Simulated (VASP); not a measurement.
# Hf9CrW6 (P1) in VASP: single point with PBEsol

Aim: the single point of Hf9CrW6 with PBEsol.

All numbers are computed with VASP 6.6.1; they aren't measurements. Logs are shortened: lines on timing, memory, paths and dates and some standing lists are left out, and cuts for length are marked.

## Step 1: The cell of the first run

The typed cell holds 16 atoms: a = 6.455 Å, b = 7.074 Å, c = 6.447 Å, α = 90.73°, β = 89.96°, γ = 89.16°.

## Step 2: Single point, PBEsol, collinear spin, ferromagnetic start

Input file INCAR:

```
SYSTEM = Hf9CrW6
PREC     = Accurate       ! precision mode
ENCUT    = 520            ! plane-wave cutoff, eV
EDIFF    = 1E-7           ! SCF threshold, eV
ISMEAR   = 0              ! smearing method
SIGMA    = 0.1            ! smearing width, eV
LREAL    = Auto         
LASPH    = .TRUE.         ! aspherical terms in the spheres
NELM     = 150            ! most SCF steps
ALGO     = Normal         ! electronic algorithm
ISIF     = 2              ! what is computed and relaxed
LWAVE    = .FALSE.        ! write WAVECAR
LCHARG   = .FALSE.        ! write CHGCAR
ISPIN    = 2              ! spin polarisation
MAGMOM   = -3 0 0 0 0 0 0 0 0 0 0 0 0 0 0 0 ! initial moments
LORBIT   = 11             ! projections on sites
LMAXMIX  = 4              ! l up to which the mixer works
GGA      = PS             ! functional
ISYM     = 0            
NBANDS   = 111            ! bands
```

Input file KPOINTS:

```
Automatic mesh
0
Gamma
  2 2 2
  0.5 0.5 0.5
```

Input file POSCAR:

```
Hf9CrW6
1.0
    6.4549141544      0.0492777355      0.0024090367
    0.0492777355      7.0739344931     -0.0432415012
    0.0024090367     -0.0432415012      6.4472896343
Cr Hf W
1 9 6
Direct
    0.4908273768      0.4785279487      0.5067750632
    0.4940819956      0.0197601868      0.0019312443
    1.0068550699      0.4721038058      0.9912393027
   -0.0031420170      0.0194627296      0.5029632321
    0.4912904301      0.0268833528      0.5064221402
    0.7357155281      0.2892489828      0.2618611380
    0.2597029067      0.7289473261      0.2527631046
    0.7495992666      0.7381136995      0.2476319014
    0.2539014131      0.7337843032      0.7436598656
    0.7449393397      0.7284181075      0.7382241534
    1.0050314931      1.0274453381     -0.0122593381
    0.2506413905      0.2701516968      0.2567259662
    0.4925986105      0.4757643439      0.9866233988
    0.0114652267      0.4754010557      0.5046031195
    0.2482439848      0.2549576089      0.7491116973
    0.7414117468      0.2689137181      0.7475888869
```

Potentials or basis: VASP PAW PBE potentials, release 64 (Cr_pv, Hf_pv, W_sv).

The run is started by

```
cat potpaw_PBE.64/Cr_pv/POTCAR potpaw_PBE.64/Hf_pv/POTCAR potpaw_PBE.64/W_sv/POTCAR > POTCAR
mpirun -np 1 vasp_std > vasp.out
```

OUTCAR:

```text
SYSTEM = Hf9CrW6
   PREC = Accurate
   ENCUT = 520
   EDIFF = 1E-7
   ISMEAR = 0
   LREAL = Auto
   LASPH = .TRUE.
   NELM = 150
   ISIF = 2
   ISPIN = 2
   LORBIT = 11
   GGA = PS
   ISYM = 0

 ion  position               nearest neighbor table
   1  0.491  0.479  0.507-   6 2.58  12 2.68  16 2.69  15 2.74   9 2.79   7 2.84  10 2.84   8 3.02
                            13 3.09  14 3.09   5 3.19
   2  0.494  0.020  0.002-  15 2.82  12 2.85  16 2.92   6 2.98   8 3.03   9 3.05   7 3.05  10 3.09
                            11 3.16   5 3.20  13 3.23   5 3.25  11 3.30
   3  0.007  0.472  0.991-  15 2.66  12 2.73  16 2.74   6 2.81   9 2.95  10 2.97   7 2.97   8 2.98
                            13 3.14  14 3.14  11 3.15  14 3.31  13 3.32
   4  0.997  0.019  0.503-  15 2.82  16 2.86  12 2.92   6 2.98   8 3.04   9 3.04  10 3.06   7 3.08
                            11 3.13   5 3.19  14 3.23   5 3.26  11 3.32
   5  0.491  0.027  0.506-  15 2.71  12 2.82  16 2.82   6 2.93   9 3.03  10 3.06   7 3.06   8 3.09
                             4 3.19   1 3.19   2 3.20   2 3.25   4 3.26
   6  0.736  0.289  0.262-   1 2.58  13 2.71  14 2.72   3 2.81   5 2.93   2 2.98   4 2.98  11 3.06
                            12 3.14  16 3.14   8 3.18  16 3.32  12 3.32
   7  0.260  0.729  0.253-   1 2.84  13 2.87  14 2.93   3 2.97   2 3.05   5 3.06   4 3.08   8 3.16
                             9 3.16  11 3.17  12 3.25   9 3.28   8 3.29
   8  0.750  0.738  0.248-   3 2.98  13 3.01  14 3.01   1 3.02   2 3.03   4 3.04   5 3.09  11 3.15
                             7 3.16  10 3.16   6 3.18  10 3.28   7 3.29
   9  0.254  0.734  0.744-   1 2.79  13 2.86  14 2.86   3 2.95   5 3.03  11 3.03   4 3.04   2 3.05
                             7 3.16  10 3.17   7 3.28  10 3.29  15 3.39
  10  0.745  0.728  0.738-   1 2.84  14 2.88  13 2.93   3 2.97   5 3.06   4 3.06   2 3.09  11 3.15
                             8 3.16   9 3.17  16 3.25   8 3.28   9 3.29
  11  0.005  0.027  0.988-  15 2.75  16 2.86  12 2.91   9 3.03   6 3.06   4 3.13   3 3.15   8 3.15
                            10 3.15   2 3.16   7 3.17   2 3.30   4 3.32
  12  0.251  0.270  0.257-  14 2.63   1 2.68   3 2.73  13 2.78   5 2.82   2 2.85  11 2.91   4 2.92
                             6 3.14  15 3.18   7 3.25  15 3.27   6 3.32
  13  0.493  0.476  0.987-  16 2.64  15 2.70   6 2.71  12 2.78   9 2.86   7 2.87  10 2.93   8 3.01
                             1 3.09   3 3.14   2 3.23   3 3.32
  14  0.011  0.475  0.505-  12 2.63  15 2.69   6 2.72  16 2.78   9 2.86  10 2.88   7 2.93   8 3.01
                             1 3.09   3 3.14   4 3.23   3 3.31
  15  0.248  0.255  0.749-   3 2.66  14 2.69  13 2.70   5 2.71   1 2.74  11 2.75   2 2.82   4 2.82
                            12 3.18  16 3.19  16 3.27  12 3.27   9 3.39
  16  0.741  0.269  0.748-  13 2.64   1 2.69   3 2.74  14 2.78   5 2.82   4 2.86  11 2.86   2 2.92
                             6 3.14  15 3.19  10 3.25  15 3.27   6 3.32

IMPORTANT INFORMATION: All symmetrisations will be switched off!
NOSYMM: (Re-)initialisation of all symmetry stuff for point group C_1.

----------------------------------------------------------------------------------------

                                     Primitive cell

[... 155 lines left out ...]

 k-point     1 :       0.2500    0.2500    0.2500
  band No.  band energies     occupation
      1     -66.6591      1.00000
      2     -66.3695      1.00000
      3     -66.3538      1.00000
      4     -66.2963      1.00000
      5     -66.2783      1.00000
      6     -66.1984      1.00000
[... 421 lines left out ...]
    104       8.5722      0.00000
    105       8.6256      0.00000
 Fermi energy:         6.9699113790

 spin component 2

 k-point     1 :       0.2500    0.2500    0.2500
  band No.  band energies     occupation
      1     -66.6591      1.00000
      2     -66.3695      1.00000
      3     -66.3538      1.00000
      4     -66.2963      1.00000
      5     -66.2783      1.00000
      6     -66.1984      1.00000
[... 421 lines left out ...]
    104       8.5722      0.00000
    105       8.6256      0.00000
 [bands above 105 left out]

------------------------ aborting loop because EDIFF is reached ----------------------------------------

  FORCE on cell =-STRESS in cart. coord.  units (eV):
  Direction    XX          YY          ZZ          XY          YZ          ZX
  --------------------------------------------------------------------------------------
  -------------------------------------------------------------------------------------
  Total       -0.3641938     -0.3101235     -0.3349069     -0.1006268      0.0233677      0.0674608
  in kB       -1.9822363     -1.6879422     -1.8228334     -0.5476920      0.1271856      0.3671760
  external PRESSURE =      -1.8310040 kB  Pullay stress =       0.0000000 kB

 VOLUME and BASIS-vectors are now :
 -----------------------------------------------------------------------------
  energy-cutoff  :      520.00
  volume of cell :      294.37
      direct lattice vectors                 reciprocal lattice vectors
     6.454914154  0.049277736  0.002409037     0.154928995 -0.001079649 -0.000065131
     0.049277736  7.073934493 -0.043241501    -0.001079649  0.141377365  0.000948611
     0.002409037 -0.043241501  6.447289634    -0.000065131  0.000948611  0.155110323

 POSITION                                       TOTAL-FORCE (eV/Angst)
 -----------------------------------------------------------------------------------
      3.19305      3.38735      3.24782        -0.003699      0.003573     -0.007249
      3.19024      0.16405      0.01279         0.015477     -0.001864     -0.004861
      0.06990      3.29711      6.37041        -0.003664     -0.017103     -0.005541
      6.43680      0.16505      3.24431         0.008678      0.002738     -0.006845
      3.17378      0.19248      3.26507        -0.008244      0.012112      0.006010
      4.76386      2.07106      1.67756        -0.011896      0.018095      0.010249
[... 8 lines left out ...]
      1.61676      1.78339      4.81931        -0.005282     -0.041289     -0.006648
      4.80080      1.90649      4.81008         0.019860     -0.020808     -0.018729
 -----------------------------------------------------------------------------------
    total drift:                                0.002221     -0.001615     -0.005826

  FREE ENERGIE OF THE ION-ELECTRON SYSTEM (eV)
  ---------------------------------------------------
  free  energy   TOTEN  =      -184.5945547578 eV

  energy  without entropy=     -184.5165981263  energy(sigma->0) =     -184.55557644

 total charge

# of ion       s       p       d       tot
------------------------------------------
    1        0.366   6.278   4.217  10.861
    2        0.395   6.471   1.655   8.521
    3        0.413   6.509   1.864   8.787
    4        0.395   6.472   1.654   8.522
    5        0.406   6.471   1.770   8.648
    6        0.418   6.507   1.821   8.746
[... 8 lines left out ...]
   15        2.416   6.247   3.526  12.188
   16        2.417   6.260   3.420  12.096
--------------------------------------------------
tot         18.436 102.088  39.950 160.474

 magnetization (x)

# of ion       s       p       d       tot
------------------------------------------
    1       -0.000  -0.000  -0.000  -0.000
    2        0.000   0.000   0.000   0.000
    3        0.000   0.000   0.000   0.000
    4        0.000   0.000   0.000   0.000
    5        0.000   0.000   0.000   0.000
    6       -0.000  -0.000  -0.000  -0.000
[... 8 lines left out ...]
   15        0.000  -0.000   0.000   0.000
   16        0.000   0.000   0.000   0.000
--------------------------------------------------
tot         -0.000   0.000  -0.000  -0.000
```

Wall time 21 min (1 thread of Intel Xeon (Emerald Rapids), shared host); peak memory 0.56 GiB.

What came out:

| Item | Value |
| --- | --- |
| Free energy | -184.5946 eV |
| Pressure | -0.2 GPa |
| Largest force | 0.056 eV/Å |
| Net moment | 0.00 μB per cell |
| Valence electrons inside the program's atomic spheres | Cr 10.86; Hf 8.52, 8.79, 8.65, 8.75, 8.46, 8.44, 8.54 (each value once); W 11.84, 12.10, 12.13, 12.19 (each value once) |

Forces in eV/Å, atoms in the order of the input:
```
Cr  -0.004  0.004 -0.007
Hf   0.015 -0.002 -0.005
Hf  -0.004 -0.017 -0.006
Hf   0.009  0.003 -0.007
Hf  -0.008  0.012  0.006
Hf  -0.012  0.018  0.010
Hf   0.009  0.000  0.000
Hf  -0.017  0.018  0.010
Hf   0.000  0.003 -0.004
Hf  -0.003 -0.001 -0.007
W    0.015 -0.021 -0.005
W    0.034 -0.022 -0.013
W   -0.012  0.032  0.032
W   -0.038  0.035  0.021
W   -0.005 -0.041 -0.007
W    0.020 -0.021 -0.019
```

Levels at points of the mesh, in eV from the Fermi level:
Spin up:
| k point | band 90 | band 91 | band 92 | band 93 | band 94 | band 95 | band 96 | band 97 |
| --- | --- | --- | --- | --- | --- | --- | --- | --- |
| (0.25, 0.25, 0.25) | -0.31 | -0.24 | -0.18 | -0.10 | 0.10 | 0.18 | 0.25 | 0.34 |
Spin down:
```
           k point  band 89  band 90  band 91  band 92  band 93  band 94  band 95  band 96  band 97  band 98
(0.25, 0.25, 0.25)    -0.36    -0.31    -0.24    -0.18    -0.10     0.10     0.18     0.25     0.34     0.37
```

Caveat: the k points lie up to 0.49 Å⁻¹ apart; the moments typed at the start vanished in this run; the PAW data sets were made with another functional, which shifts forces and pressure a little; spin-orbit coupling is left out, which moves the levels of the heavy elements.
